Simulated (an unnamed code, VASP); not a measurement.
H2O in VASP and in the unnamed code

File INCAR:

```
SYSTEM = H2O
PREC     = Accurate       ! precision mode
ENCUT    = 520            ! plane-wave cutoff, eV
EDIFF    = 1E-6           ! SCF threshold, eV
ISMEAR   = 0              ! smearing method
SIGMA    = 0.01           ! smearing width, eV
LREAL    = .FALSE.        ! projectors in reciprocal space
LASPH    = .TRUE.         ! aspherical terms in the spheres
NELM     = 120            ! most SCF steps
ALGO     = Normal         ! electronic algorithm
ISIF     = 2              ! what is computed and relaxed
LWAVE    = .FALSE.        ! write WAVECAR
LCHARG   = .FALSE.        ! write CHGCAR
NBANDS   = 11             ! bands
GGA_COMPAT= .FALSE.      
NELMDL   = -8
```

File KPOINTS:

```
regular mesh
0
G
  1 1 1
  0 0 0
```

Contents of POSCAR:

```
H2O
1.0
   12.0000000000      0.0000000000      0.0000000000
    0.0000000000     12.5000000000      0.0000000000
    0.0000000000      0.0000000000     13.0000000000
O H
1 2
Direct
    0.5000000000      0.5000000000      0.5229517360
    0.5000000000      0.5611373503      0.4770566512
    0.5000000000      0.4388626497      0.4770566512
```

Input for the unnamed code:

```yaml
crystal:
  lattice:
    - [12.0, 0.0, 0.0]
    - [0.0, 12.5, 0.0]
    - [0.0, 0.0, 13.0]
  atoms:
    - { symbol: O, position: [0.5, 0.5, 0.522951736] }
    - { symbol: H, position: [0.5, 0.5611373503, 0.4770566512] }
    - { symbol: H, position: [0.5, 0.4388626497, 0.4770566512] }
scf:
  occupations: { method: gaussian, width: 0.01 }
output:
  forces: true
hamiltonian:
  xc: lda
kpoints:
  mp_grid: { grid: [1, 1, 1] }
```

Alike in both runs: task single point; functional LDA; k mesh 1 × 1 × 1; occupations gaussian, width 0.01 eV; no spin polarisation.

|  | VASP | unnamed code |
| --- | --- | --- |
| version | VASP 6.6.1 | unnamed code |
| potentials or method | VASP PAW LDA potentials, release 64 (O, H) | scalar-relativistic, plane waves, PAW |
| plane-wave cutoff (eV) | 520 | 420 |
| valence electrons in the cell | 8 | 8 |

|  | VASP | unnamed code | unnamed code less VASP |
| --- | --- | --- | --- |
| rms of the force components (eV/Å) | 0.137 | 0.039 | -0.0981 |

LDA's correlation is that of Perdew and Zunger in VASP and of Perdew and Wang (1992) in the unnamed code. Atom by atom the forces differ by 0.115 eV/Å (rms over components).

Run times:

|  | VASP | unnamed code |
| --- | --- | --- |
| wall time | not given | 0.86 s |
| run on | 1 core | 4 threads |
| processor | Intel Xeon 6975P-C (Granite Rapids) | Arm Neoverse V1 |
| launch command | `mpirun -np 1 vasp_gam > vasp.out` | `dft run input.yaml --threads 4 --pin off --max-ram 12288MiB --backend cpu --events-out ev --progress --plain --runs-dir out` |

Each run was timed once on a host shared with other jobs, which can slow it. A time includes anything else that the run computed. The unnamed code was a development build. These times show the scale of the cost.
